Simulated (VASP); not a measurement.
# Zr2Te3O (P-1) in VASP: single point with PBE

Aim: the single point of Zr2Te3O with PBE.

Everything below comes from runs of VASP 6.6.1. Logs are shortened: lines on timing, memory, paths and dates and some standing lists are left out, and cuts for length are marked.

## Step 1: The cell of the first run

The typed cell holds 6 atoms: a = 5.381 Å, b = 5.907 Å, c = 7.044 Å, α = 47.46°, β = 71.26°, γ = 76.45°.

The cell was generated, and may not be a known phase.

## Step 2: Single point, PBE

INCAR

```
SYSTEM = Zr2Te3O
PREC     = Accurate       ! precision mode
ENCUT    = 600            ! plane-wave cutoff, eV
EDIFF    = 1E-6           ! SCF threshold, eV
ISMEAR   = 0              ! smearing method
SIGMA    = 0.15           ! smearing width, eV
LREAL    = .FALSE.        ! projectors in reciprocal space
LASPH    = .TRUE.         ! aspherical terms in the spheres
NELM     = 120            ! most SCF steps
ALGO     = Normal         ! electronic algorithm
ISIF     = 2              ! what is computed and relaxed
LWAVE    = .FALSE.        ! write WAVECAR
LCHARG   = .FALSE.        ! write CHGCAR
GGA      = PE             ! functional
NBANDS   = 33             ! bands
GGA_COMPAT= .FALSE.
```

KPOINTS

```
Automatic mesh
0
G
  3 3 2
  0 0 0
```

POSCAR

```
Zr2Te3O
1.0
    5.3495036512     -0.3372690223      0.4727501018
    1.6521765884      5.5762278724      1.0358537708
    1.9707838638      3.3725754941      5.8615965051
Zr Te O
2 3 1
Direct
    0.5000000000      0.0000000000      0.0000000000
    0.0000000000      0.5000000000      0.5000000000
    0.5000000000      0.5000000000      0.5000000000
    0.8042597871      0.6920071404      0.8072201509
    0.1957402129      0.3079928596      0.1927798491
    0.0000000000      0.0000000000      0.0000000000
```

Potentials or basis: VASP PAW PBE potentials, release 64 (Zr_sv, Te, O).

Launch:

```sh
$ cat potpaw_PBE.64/Zr_sv/POTCAR potpaw_PBE.64/Te/POTCAR potpaw_PBE.64/O/POTCAR > POTCAR
$ mpirun -np 1 vasp_std > vasp.out
```

OUTCAR:

```text
SYSTEM = Zr2Te3O
   PREC = Accurate
   ENCUT = 600
   EDIFF = 1E-6
   ISMEAR = 0
   LREAL = .FALSE.
   LASPH = .TRUE.
   NELM = 120
   ISIF = 2
   GGA = PE

 ion  position               nearest neighbor table
   1  0.500  0.000  0.000-   3 2.66   3 2.66   6 2.69   6 2.69   4 2.89   5 2.89   2 3.45   2 3.45

   2  0.000  0.500  0.500-   6 2.66   6 2.66   3 2.69   3 2.69   5 2.89   4 2.89   1 3.45   1 3.45

   3  0.500  0.500  0.500-   1 2.66   1 2.66   2 2.69   2 2.69
   4  0.804  0.692  0.807-   1 2.89   2 2.89   5 3.17   5 3.56   5 3.58
   5  0.196  0.308  0.193-   1 2.89   2 2.89   4 3.17   4 3.56   4 3.58
   6  0.000  0.000  0.000-   2 2.66   2 2.66   1 2.69   1 2.69

  LATTYP: Found a triclinic cell.
 ALAT       =     5.3809322953
 B/A-ratio  =     1.5172876599
 C/A-ratio  =     1.0978335667
 COS(alpha) =     0.0141908297
 COS(beta)  =     0.2342876373
 COS(gamma) =     0.7667135940

  Lattice vectors:

 A1 = (  -5.3495036512,   0.3372690223,  -0.4727501018)
 A2 = (  -5.6681109266,   2.5409214006,  -5.2984928361)
 A3 = (  -1.6521765884,  -5.5762278724,  -1.0358537708)

Analysis of symmetry for initial positions (statically):
=====================================================================
 Subroutine PRICEL returns:
 Original cell was already a primitive cell.

 Routine SETGRP: Setting up the symmetry group for a
 triclinic supercell.

 Subroutine GETGRP returns: Found  2 space group operations
 (whereof  2 operations were pure point group operations)
 out of a pool of  2 trial point group operations.

The static configuration has the point symmetry S_2 .

Analysis of symmetry for dynamics (positions and initial velocities):
=====================================================================
 Subroutine PRICEL returns:
 Original cell was already a primitive cell.

 Routine SETGRP: Setting up the symmetry group for a
 triclinic supercell.

 Subroutine GETGRP returns: Found  2 space group operations
 (whereof  2 operations were pure point group operations)
 out of a pool of  2 trial point group operations.

The dynamic configuration has the point symmetry S_2 .

 Subroutine INISYM returns: Found  2 space group operations
 (whereof  2 operations are pure point group operations),
 and found     1 'primitive' translations

----------------------------------------------------------------------------------------

                                     Primitive cell

  volume of cell :     156.1799

  direct lattice vectors                    reciprocal lattice vectors
     5.349503651 -0.337269022  0.472750102     0.186913326 -0.048936829 -0.034687242
     1.652176588  5.576227872  1.035853771     0.022866710  0.194807050 -0.119773994
     1.970783864  3.372575494  5.861596505    -0.019115929 -0.030479192  0.194565890

  length of vectors
     5.380932295  5.907368094  7.043902902     0.196302342  0.229822720  0.197864311

  position of ions in fractional coordinates (direct lattice)
     0.500000000  0.000000000  0.000000000
     0.000000000  0.500000000  0.500000000
     0.500000000  0.500000000  0.500000000
     0.804259787  0.692007140  0.807220151
     0.195740213  0.307992860  0.192779849
     0.000000000  0.000000000  0.000000000

  ion indices of the primitive-cell ions
   primitive index   ion index
                 1           1
                 2           2
                 3           3
                 4           4
                 5           5
                 6           6

----------------------------------------------------------------------------------------

 KPOINTS: Automatic mesh

Automatic generation of k-mesh.
 Grid dimensions read from file:
 generate k-points for:    3    3    2

 Generating k-lattice:

  Cartesian coordinates                     Fractional coordinates (reciprocal lattice)
     0.062304442 -0.016312276 -0.011562414     0.333333333  0.000000000  0.000000000
     0.007622237  0.064935683 -0.039924665     0.000000000  0.333333333  0.000000000
    -0.009557964 -0.015239596  0.097282945     0.000000000  0.000000000  0.500000000

  Length of vectors
     0.065434114  0.076607573  0.098932155

  Shift w.r.t. Gamma in fractional coordinates (k-lattice)
     0.000000000  0.000000000  0.000000000

 Subroutine IBZKPT returns following result:
 ===========================================

 Found     10 irreducible k-points:

 Following reciprocal coordinates:
            Coordinates               Weight
  0.000000  0.000000  0.000000      1.000000
  0.333333 -0.000000 -0.000000      2.000000
  0.000000  0.333333 -0.000000      2.000000
  0.333333  0.333333  0.000000      2.000000
 -0.333333  0.333333 -0.000000      2.000000
 -0.000000  0.000000  0.500000      1.000000
  0.333333  0.000000  0.500000      2.000000
 -0.000000  0.333333  0.500000      2.000000
  0.333333  0.333333  0.500000      2.000000
 -0.333333  0.333333  0.500000      2.000000
   k-points           NKPTS =     10   k-points in BZ     NKDIM =     10   number of bands    NBANDS=     33
   number of dos      NEDOS =    301   number of ions     NIONS =      6
   total plane-waves  NPLWV = 129024
   dimension x,y,z NGX =    48 NGY =   48 NGZ =   56
   dimension x,y,z NGXF=    96 NGYF=   96 NGZF=  112
   ions per type =               2   3   1
   NGX,Y,Z   is equivalent  to a cutoff of  14.83, 13.51, 13.22 a.u.
   NGXF,Y,Z  is equivalent  to a cutoff of  29.66, 27.02, 26.43 a.u.
 SYSTEM =  Zr2Te3O
   PREC   = accura    normal or accurate (medium, high low for compatibility)
   ISTART =      0    job   : 0-new  1-cont  2-samecut
   ICHARG =      2    charge: 1-file 2-atom 10-const
   ISPIN  =      1    spin polarized calculation?
   LNONCOLLINEAR =      F non collinear calculations
   LSORBIT =      F    spin-orbit coupling
   LASPH  =      T    aspherical Exc in radial PAW
   ENCUT  =  600.0 eV  44.10 Ry    6.64 a.u.  10.75 11.80 14.07*2*pi/ulx,y,z
   NELM   =    120;   NELMIN=  2; NELMDL= -5     # of ELM steps
   EDIFF  = 0.1E-05   stopping-criterion for ELM
   LREAL  =      F    real-space projection
   EDIFFG = 0.1E-04   stopping-criterion for IOM
   NSW    =      0    number of steps for IOM
   IBRION =     -1    ionic relax: 0-MD 1-quasi-New 2-CG
   NFREE  =      0    steps in history (QN), initial steepest desc. (CG)
   ISIF   =      2    stress and relaxation
   ISYM   =      2    0-nonsym 1-usesym 2-fastsym
   POTIM  = 0.5000    time-step for ionic-motion
   TEBEG  =    0.0;   TEEND  =   0.0 temperature during run
   PSTRESS=    0.0 pullay stress
   NELECT =      48.0000    total number of electrons
   NUPDOWN=      -1.0000    fix difference up-down
   EMIN   =  10.00;   EMAX   =-10.00  energy-range for DOS
   EFERMI =   0.00;   METHOD = LEGACY
   ISMEAR =     0;   SIGMA  =   0.15  broadening in eV -4-tet -1-fermi 0-gaus
   EFERMI_NEDOS =   21; number of points for ismear=-14 and -15
   IALGO  =     38    algorithm
   IMIX   =      4    mixing-type and parameters
     AMIX     =   0.40;   BMIX     =  1.00
     AMIX_MAG =   1.60;   BMIX_MAG =  1.00
  volume/ion in A,a.u.               =      26.03       175.66
  Fermi-wavevector in a.u.,A,eV,Ry     =   1.104791  2.087753 16.606776  1.220564
  Thomas-Fermi vector in A             =   2.241269
   LORBIT       =      0    0 simple, 1 ext, 2 COOP (PROOUT), +10 PAW based schemes
   GGA     = PE    functional components
   LHFCALC =     F    Hartree Fock is set to
   AEXX    =    0.0000 exact exchange contribution
   IVDW    =     0    specifies the selected vdW correction
   LEPSILON=     F    determine dielectric tensor
   LRPA    =     F    only Hartree local field effects (RPA)
 non-spin polarized calculation
 Gauss-broadening in eV      SIGMA  =   0.15
  energy-cutoff  :      600.00
  volume of cell :      156.18
 maximum number of plane-waves:      5235
 NGX is ok and might be reduce to    48

 number of electron      48.0000000 magnetization

 Free energy of the ion-electron system (eV)
  ---------------------------------------------------
  ext. energy  EPLUGINS =         0.00000000
  ---------------------------------------------------
  free energy    TOTEN  =       -34.68455577 eV

  energy without entropy =      -34.64567764  energy(sigma->0) =      -34.66511670

 E-fermi :   6.8246     XC(G=0):  -9.7186

 val. band max:        6.7233488962   @ k =   0.0000   0.3333  -0.0000
 cond. band min:       6.8881901455   @ k =  -0.0000   0.3333   0.5000
 fundamental gap:      0.1648412493
 Fermi energy:         6.8246298081

 k-point     1 :       0.0000    0.0000    0.0000
  band No.  band energies     occupation
      1     -43.2090      2.00000
      2     -43.0379      2.00000
      3     -21.3623      2.00000
      4     -21.2586      2.00000
      5     -21.2224      2.00000
      6     -21.1214      2.00000
[... 25 lines left out ...]
     32       8.7576      0.00000
     33       9.0087      0.00000

 k-point     2 :       0.3333   -0.0000   -0.0000
  band No.  band energies     occupation
      1     -43.2089      2.00000
      2     -43.0384      2.00000
      3     -21.3339      2.00000
      4     -21.2562      2.00000
      5     -21.2008      2.00000
      6     -21.1398      2.00000
[... 25 lines left out ...]
     32       8.9662      0.00000
     33       9.3908      0.00000
[... 250 lines left out ...]
     32       9.8549      0.00000
     33      10.1515      0.00000

 k-point    10 :      -0.3333    0.3333    0.5000
  band No.  band energies     occupation
      1     -43.2088      2.00000
      2     -43.0388      2.00000
      3     -21.3297      2.00000
      4     -21.2565      2.00000
      5     -21.1794      2.00000
      6     -21.1567      2.00000
[... 25 lines left out ...]
     32       9.3937      0.00000
     33      10.0280      0.00000

------------------------ aborting loop because EDIFF is reached ----------------------------------------

  FORCE on cell =-STRESS in cart. coord.  units (eV):
  Direction    XX          YY          ZZ          XY          YZ          ZX
  --------------------------------------------------------------------------------------
  -------------------------------------------------------------------------------------
  Total        0.0259245      0.6838793     -0.1390021      0.0614380      0.0422060      0.1064945
  in kB        0.2659479      7.0156020     -1.4259584      0.6302643      0.4329716      1.0924778
  external PRESSURE =       1.9518638 kB  Pullay stress =       0.0000000 kB

 VOLUME and BASIS-vectors are now :
 -----------------------------------------------------------------------------
  energy-cutoff  :      600.00
  volume of cell :      156.18
      direct lattice vectors                 reciprocal lattice vectors
     5.349503651 -0.337269022  0.472750102     0.186913326 -0.048936829 -0.034687242
     1.652176588  5.576227872  1.035853771     0.022866710  0.194807050 -0.119773994
     1.970783864  3.372575494  5.861596505    -0.019115929 -0.030479192  0.194565890

 POSITION                                       TOTAL-FORCE (eV/Angst)
 -----------------------------------------------------------------------------------
      2.67475     -0.16863      0.23638        -0.000000      0.000000      0.000000
      1.81148      4.47440      3.44873        -0.000000      0.000000     -0.000000
      4.48623      4.30577      3.68510        -0.000000      0.000000      0.000000
      7.03657      6.30995      5.82863        -0.025530      0.029308     -0.006886
      1.93590      2.30159      1.54157         0.025530     -0.029308      0.006886
      0.00000      0.00000      0.00000        -0.000000     -0.000000      0.000000
 -----------------------------------------------------------------------------------
    total drift:                                0.000000      0.000000      0.000000

  FREE ENERGIE OF THE ION-ELECTRON SYSTEM (eV)
  ---------------------------------------------------
  free  energy   TOTEN  =       -34.6845557670 eV

  energy  without entropy=      -34.6456776414  energy(sigma->0) =      -34.66511670
```

Wall time 98 s (1 thread of Intel Xeon 8481C, shared host); peak memory 0.37 GiB.

Results:

| Item | Value |
| --- | --- |
| Free energy | -34.6846 eV |
| Pressure | 0.2 GPa |
| Largest force | 0.039 eV/Å |
| Band gap on the k mesh | zero (bands 24 and 25 overlap by 0.76 eV) |

Forces in eV/Å, atoms in the order of the input:
```
Zr   0.000  0.000  0.000
Zr   0.000  0.000  0.000
Te   0.000  0.000  0.000
Te  -0.026  0.029 -0.007
Te   0.026 -0.029  0.007
O    0.000  0.000  0.000
```

Caveat: the k points lie up to 0.48 Å⁻¹ apart, too coarse for converged energies and pressures of a metal; spin-orbit coupling is left out, which moves the levels of the heavy elements.

The gap in the log of VASP goes by the Fermi energy; the results here count the filled bands.